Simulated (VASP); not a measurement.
# Cr (Im-3m) in VASP: single point with PBE

Aim: the single point of Cr with PBE.

All numbers are computed with VASP 6.6.1; they aren't measurements. Logs are shortened: lines on timing, memory, paths and dates and some standing lists are left out, and cuts for length are marked.

**1. The cell of the first run**

It takes space group Im-3m (No. 229, cubic). Conventional cell: a = 2.814 Å, b = 2.814 Å, c = 2.814 Å, α = 90.00°, β = 90.00°, γ = 90.00°. Cr (site symmetry m-3m) has 14 Cr at 2.44 to 2.81 Å within 3.2 Å.

**2. Single point, PBE**

Contents of INCAR:

```
PREC = Accurate
ENCUT = 520
EDIFF = 1E-7
ISMEAR = 0
SIGMA = 0.1
LREAL = F
LASPH = T
NELM = 80
ALGO = Fast
ISIF = 2
LWAVE = F
LCHARG = F
GGA = PE
NBANDS = 19
```

Contents of KPOINTS:

```
regular mesh
0
Gamma
  38 38 38
```

Contents of POSCAR:

```
Cr
1.0
    2.8141725599      0.0000000000      0.0000000000
    0.0000000000      2.8141725599      0.0000000000
    0.0000000000      0.0000000000      2.8141725599
Cr
2
Direct
    0.0000000000      0.0000000000      0.0000000000
    0.5000000000      0.5000000000      0.5000000000
```

Potentials or basis: VASP PAW PBE potentials, release 64 (Cr_pv).

The run is started by

```sh
$ cat potpaw_PBE.64/Cr_pv/POTCAR > POTCAR
$ mpirun -np 1 vasp_std > vasp.out
```

OUTCAR:

```text
PREC = Accurate
   ENCUT = 520
   EDIFF = 1E-7
   ISMEAR = 0
   LREAL = F
   LASPH = T
   NELM = 80
   ISIF = 2
   GGA = PE

 ion  position               nearest neighbor table
   1  0.000  0.000  0.000-   2 2.44   2 2.44   2 2.44   2 2.44   2 2.44   2 2.44   2 2.44   2 2.44

   2  0.500  0.500  0.500-   1 2.44   1 2.44   1 2.44   1 2.44   1 2.44   1 2.44   1 2.44   1 2.44

  LATTYP: Found a simple cubic cell.
 ALAT       =     2.8141725599

  Lattice vectors:

 A1 = (   2.8141725599,   0.0000000000,   0.0000000000)
 A2 = (   0.0000000000,   2.8141725599,   0.0000000000)
 A3 = (   0.0000000000,   0.0000000000,   2.8141725599)

Analysis of symmetry for initial positions (statically):
=====================================================================
 Subroutine PRICEL returns following result:

  LATTYP: Found a body centered cubic cell.
 ALAT       =     2.8141725599

  Lattice vectors:

 A1 = (   1.4070862799,   1.4070862800,  -1.4070862799)
 A2 = (  -1.4070862799,   1.4070862799,   1.4070862799)
 A3 = (   1.4070862799,  -1.4070862799,   1.4070862800)

   2 primitive cells build up your supercell.

 Routine SETGRP: Setting up the symmetry group for a
 simple cubic supercell.

 Subroutine GETGRP returns: Found 48 space group operations
 (whereof 48 operations were pure point group operations)
 out of a pool of 48 trial point group operations.

The static configuration has the point symmetry O_h .

Analysis of symmetry for dynamics (positions and initial velocities):
=====================================================================
 Subroutine PRICEL returns following result:

  LATTYP: Found a body centered cubic cell.
 ALAT       =     2.8141725599

  Lattice vectors:

 A1 = (   1.4070862799,   1.4070862800,  -1.4070862799)
 A2 = (  -1.4070862799,   1.4070862799,   1.4070862799)
 A3 = (   1.4070862799,  -1.4070862799,   1.4070862800)

   2 primitive cells build up your supercell.

 Routine SETGRP: Setting up the symmetry group for a
 simple cubic supercell.

 Subroutine GETGRP returns: Found 48 space group operations
 (whereof 48 operations were pure point group operations)
 out of a pool of 48 trial point group operations.

The dynamic configuration has the point symmetry O_h .

 Subroutine INISYM returns: Found 48 space group operations
 (whereof 48 operations are pure point group operations),
 and found     2 'primitive' translations

----------------------------------------------------------------------------------------

                                     Primitive cell

  volume of cell :      11.1435

  direct lattice vectors                    reciprocal lattice vectors
     1.407086280  1.407086280 -1.407086280     0.355344237  0.355344237  0.000000000
    -1.407086280  1.407086280  1.407086280    -0.000000000  0.355344237  0.355344237
     1.407086280 -1.407086280  1.407086280     0.355344237  0.000000000  0.355344237

  length of vectors
     2.437144928  2.437144928  2.437144928     0.502532639  0.502532639  0.502532639

  position of ions in fractional coordinates (direct lattice)
     0.000000000  0.000000000  0.000000000

  ion indices of the primitive-cell ions
   primitive index   ion index
                 1           1

----------------------------------------------------------------------------------------

 KPOINTS: regular mesh

Automatic generation of k-mesh.
 Grid dimensions read from file:
 generate k-points for:   38   38   38

 Generating k-lattice:

  Cartesian coordinates                     Fractional coordinates (reciprocal lattice)
     0.009351164  0.000000000  0.000000000     0.026315789  0.000000000  0.000000000
     0.000000000  0.009351164  0.000000000     0.000000000  0.026315789  0.000000000
     0.000000000  0.000000000  0.009351164     0.000000000  0.000000000  0.026315789

  Length of vectors
     0.009351164  0.009351164  0.009351164

  Shift w.r.t. Gamma in fractional coordinates (k-lattice)
     0.000000000  0.000000000  0.000000000

 Subroutine IBZKPT returns following result:
 ===========================================

 Found   1540 irreducible k-points:

 Following reciprocal coordinates:
            Coordinates               Weight
  0.000000  0.000000  0.000000      1.000000
  0.026316  0.000000  0.000000      6.000000
  0.052632  0.000000  0.000000      6.000000
  0.078947  0.000000  0.000000      6.000000
  0.105263  0.000000  0.000000      6.000000
  0.131579  0.000000  0.000000      6.000000
[... 16 lines left out ...]
  0.078947  0.026316  0.000000     24.000000
  0.105263  0.026316  0.000000     24.000000
 [... further k-points ...]
   k-points           NKPTS =   1540   k-points in BZ     NKDIM =   1540   number of bands    NBANDS=     19
   number of dos      NEDOS =    301   number of ions     NIONS =      2
   total plane-waves  NPLWV =  13824
   dimension x,y,z NGX =    24 NGY =   24 NGZ =   24
   dimension x,y,z NGXF=    48 NGYF=   48 NGZF=   48
   ions per type =               2
   NGX,Y,Z   is equivalent  to a cutoff of  14.18, 14.18, 14.18 a.u.
   NGXF,Y,Z  is equivalent  to a cutoff of  28.36, 28.36, 28.36 a.u.
 SYSTEM =  unknown system
   PREC   = accura    normal or accurate (medium, high low for compatibility)
   ISTART =      0    job   : 0-new  1-cont  2-samecut
   ICHARG =      2    charge: 1-file 2-atom 10-const
   ISPIN  =      1    spin polarized calculation?
   LNONCOLLINEAR =      F non collinear calculations
   LSORBIT =      F    spin-orbit coupling
   LASPH  =      T    aspherical Exc in radial PAW
   ENCUT  =  520.0 eV  38.22 Ry    6.18 a.u.   5.23  5.23  5.23*2*pi/ulx,y,z
   NELM   =     80;   NELMIN=  2; NELMDL= -5     # of ELM steps
   EDIFF  = 0.1E-06   stopping-criterion for ELM
   LREAL  =      F    real-space projection
   EDIFFG = 0.1E-05   stopping-criterion for IOM
   NSW    =      0    number of steps for IOM
   IBRION =     -1    ionic relax: 0-MD 1-quasi-New 2-CG
   NFREE  =      0    steps in history (QN), initial steepest desc. (CG)
   ISIF   =      2    stress and relaxation
   ISYM   =      2    0-nonsym 1-usesym 2-fastsym
   POTIM  = 0.5000    time-step for ionic-motion
   TEBEG  =    0.0;   TEEND  =   0.0 temperature during run
   PSTRESS=    0.0 pullay stress
   NELECT =      24.0000    total number of electrons
   NUPDOWN=      -1.0000    fix difference up-down
   EMIN   =  10.00;   EMAX   =-10.00  energy-range for DOS
   EFERMI =   0.00;   METHOD = LEGACY
   ISMEAR =     0;   SIGMA  =   0.10  broadening in eV -4-tet -1-fermi 0-gaus
   EFERMI_NEDOS =   21; number of points for ismear=-14 and -15
   IALGO  =     68    algorithm
   IMIX   =      4    mixing-type and parameters
     AMIX     =   0.40;   BMIX     =  1.00
     AMIX_MAG =   1.60;   BMIX_MAG =  1.00
  volume/ion in A,a.u.               =      11.14        75.20
  Fermi-wavevector in a.u.,A,eV,Ry     =   1.678010  3.170979 38.310159  2.815717
  Thomas-Fermi vector in A             =   2.762175
   LORBIT       =      0    0 simple, 1 ext, 2 COOP (PROOUT), +10 PAW based schemes
   GGA     = PE    functional components
   LHFCALC =     F    Hartree Fock is set to
   AEXX    =    0.0000 exact exchange contribution
   IVDW    =     0    specifies the selected vdW correction
   LEPSILON=     F    determine dielectric tensor
   LRPA    =     F    only Hartree local field effects (RPA)
 non-spin polarized calculation
 RMM-DIIS sequential band-by-band and
 Gauss-broadening in eV      SIGMA  =   0.10
  energy-cutoff  :      520.00
  volume of cell :       22.29
 maximum number of plane-waves:       624
 NGX is ok and might be reduce to    24
   NGX = 11   NGY = 11   NGZ = 11

 number of electron      24.0000016 magnetization

 Free energy of the ion-electron system (eV)
  ---------------------------------------------------
  ext. energy  EPLUGINS =         0.00000000
  ---------------------------------------------------
  free energy    TOTEN  =       -19.01285717 eV

  energy without entropy =      -19.00616398  energy(sigma->0) =      -19.00951058

 E-fermi :  11.5094     XC(G=0): -13.8838

 val. band max:       11.5089760796   @ k =   0.3684   0.0000   0.0000
 cond. band min:      11.5096594213   @ k =   0.4737   0.1316   0.0789
 fundamental gap:      0.0006833417
 Fermi energy:        11.5093689375

 k-point     1 :       0.0000    0.0000    0.0000
  band No.  band energies     occupation
      1     -31.8837      2.00000
      2     -31.8837      2.00000
      3     -31.8837      2.00000
      4     -31.1838      2.00000
      5     -31.1838      2.00000
      6     -31.1838      2.00000
[... 11 lines left out ...]
     18      22.4357      0.00000
     19      22.4367      0.00000

 k-point     2 :       0.0263    0.0000    0.0000
  band No.  band energies     occupation
      1     -31.8839      2.00000
      2     -31.8825      2.00000
      3     -31.8825      2.00000
      4     -31.1864      2.00000
      5     -31.1849      2.00000
      6     -31.1849      2.00000
[... 11 lines left out ...]
     18      22.3542      0.00000
     19      22.4691      0.00000

 k-point     3 :       0.0526    0.0000    0.0000
  band No.  band energies     occupation
      1     -31.8842      2.00000
      2     -31.8787      2.00000
      3     -31.8787      2.00000
      4     -31.1941      2.00000
      5     -31.1882      2.00000
      6     -31.1882      2.00000
[... 11 lines left out ...]
     18      22.1200      0.00000
     19      22.5820      0.00000

 k-point     4 :       0.0789    0.0000    0.0000
  band No.  band energies     occupation
      1     -31.8847      2.00000
      2     -31.8724      2.00000
      3     -31.8724      2.00000
      4     -31.2068      2.00000
      5     -31.1938      2.00000
      6     -31.1938      2.00000
[... 407 lines left out ...]
     18      22.1515      0.00000
     19      22.5074      0.00000

 k-point    23 :       0.0789    0.0263    0.0000
  band No.  band energies     occupation
      1     -31.8895      2.00000
      2     -31.8712      2.00000
      3     -31.8665      2.00000
      4     -31.2144      2.00000
      5     -31.1949      2.00000
      6     -31.1898      2.00000
[... 11 lines left out ...]
     18      18.6206      0.00000
     19      21.7938      0.00000

 k-point    24 :       0.1053    0.0263    0.0000
  band No.  band energies     occupation
      1     -31.8906      2.00000
      2     -31.8625      2.00000
      3     -31.8572      2.00000
      4     -31.2325      2.00000
      5     -31.2026      2.00000
      6     -31.1968      2.00000
[... 11 lines left out ...]
     18      18.6199      0.00000
     19      21.3451      0.00000

 [... further k-points ...]

------------------------ aborting loop because EDIFF is reached ----------------------------------------

  FORCE on cell =-STRESS in cart. coord.  units (eV):
  Direction    XX          YY          ZZ          XY          YZ          ZX
  --------------------------------------------------------------------------------------
  -------------------------------------------------------------------------------------
  Total        1.3161888      1.3161888      1.3161888     -0.0000000     -0.0000000      0.0000000
  in kB       94.6186205     94.6186205     94.6186205     -0.0000000     -0.0000000      0.0000000
  external PRESSURE =      94.6186205 kB  Pullay stress =       0.0000000 kB

 VOLUME and BASIS-vectors are now :
 -----------------------------------------------------------------------------
  energy-cutoff  :      520.00
  volume of cell :       22.29
      direct lattice vectors                 reciprocal lattice vectors
     2.814172560  0.000000000  0.000000000     0.355344237  0.000000000  0.000000000
     0.000000000  2.814172560  0.000000000     0.000000000  0.355344237  0.000000000
     0.000000000  0.000000000  2.814172560     0.000000000  0.000000000  0.355344237

 POSITION                                       TOTAL-FORCE (eV/Angst)
 -----------------------------------------------------------------------------------
      0.00000      0.00000      0.00000        -0.000000      0.000000     -0.000000
      1.40709      1.40709      1.40709         0.000000     -0.000000      0.000000
 -----------------------------------------------------------------------------------
    total drift:                                0.000000      0.000000     -0.000000

  FREE ENERGIE OF THE ION-ELECTRON SYSTEM (eV)
  ---------------------------------------------------
  free  energy   TOTEN  =       -19.0128571705 eV

  energy  without entropy=      -19.0061639834  energy(sigma->0) =      -19.00951058
```

Wall time 5.6 min (1 thread of Intel Xeon Platinum 8559C (Emerald Rapids), shared host); peak memory 0.59 GiB.

Results:

```yaml
Free_energy: -19.0129 eV
Pressure: 9.5 GPa
Band_gap_on_the_k_mesh: zero (bands 12 and 13 overlap by 1.63 eV)
```

Caveat: the cell stands under pressure; the run has no spin polarisation. Spin polarisation is off, so any magnetic state and its effect on volume and gap are missing.
